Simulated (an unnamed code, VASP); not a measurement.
Two plane-wave programs on CsH

Contents of POSCAR:

```
CsH
1.0
    0.0000000000      3.5637249031      3.5637249031
    3.5637249031      0.0000000000      3.5637249031
    3.5637249031      3.5637249031      0.0000000000
Cs H
1 1
Direct
    0.0000000000      0.0000000000      0.0000000000
    0.2500000000      0.2500000000      0.2500000000
```

INCAR.step1

```
SYSTEM = CsH
ALGO = Normal
EDIFF = 1E-5
ENCUT = 550
GGA = PE
GGA_COMPAT = .False.
ISMEAR = 0
LASPH = .True.
LCHARG = .False.
LREAL = .False.
LWAVE = .True.
NBANDS = 12
NELM = 120
PREC = Accurate
SIGMA = 0.01
```

File INCAR.step2:

```
SYSTEM = CsH
ALGO = Normal
EDIFF = 1E-6
ENCUT = 550
GGA_COMPAT = .False.
ISIF = 2
ISMEAR = 0
ISTART = 1
LASPH = .True.
LCHARG = .False.
LMIXTAU = .True.
LREAL = .False.
LWAVE = .False.
METAGGA = R2SCAN
NBANDS = 12
NELM = 120
PREC = Accurate
SIGMA = 0.01
```

KPOINTS

```
k-points
0
Gamma
  6 6 6
  0 0 0
```

Input for the unnamed code:

```yaml
crystal:
  lattice:
    - [0.0, 3.5637249031, 3.5637249031]
    - [3.5637249031, 0.0, 3.5637249031]
    - [3.5637249031, 3.5637249031, 0.0]
  atoms:
    - { symbol: Cs, position: [0.0, 0.0, 0.0] }
    - { symbol: H, position: [0.25, 0.25, 0.25] }
kpoints:
  mp_grid: { grid: [6, 6, 6] }
hamiltonian:
  xc: r2scan
scf:
  occupations: { method: fixed }
  n_extra_bands: 4
output:
  forces: true
  stress: true
  eigenvalues: true
```

Alike in both runs: task single point; functional r2SCAN; k mesh 6 × 6 × 6; no spin polarisation.

|  | VASP | unnamed code |
| --- | --- | --- |
| version | VASP 6.6.1 | unnamed code |
| potentials or method | VASP PAW PBE potentials, release 64 (Cs_sv, H) | plane waves, PAW |
| plane-wave cutoff (eV) | 550 | 500 |
| occupations | gaussian, width 0.01 eV | fixed |
| valence electrons in the cell | 10 | 10 |

|  | VASP | unnamed code | unnamed code less VASP |
| --- | --- | --- | --- |
| gap on the k mesh at the Fermi level (eV) | 3.19 | 3.19 | +0.003 |
| pressure (GPa) | -0.3 | -0.3 | -0.01 |

VASP's potentials were made for PBE, not for r2SCAN.

Spin-orbit coupling is off throughout.

Time and hardware:

|  | unnamed code | VASP |
| --- | --- | --- |
| wall time | 2.2 s | not given |
| run on | 2 threads | 1 core |
| processor | Arm Neoverse V2 | Intel Xeon 8259CL |
| launch command | `dft run input.yaml --threads 2 --pin off --max-ram 2764MiB --backend cpu --events-out ev --progress --plain --runs-dir out` | `mpirun -np 1 vasp_std > vasp.out` |

Each time is that of a single run on a shared host, so it is rough. A run may also have computed things that aren't shown. The unnamed code was a development build.
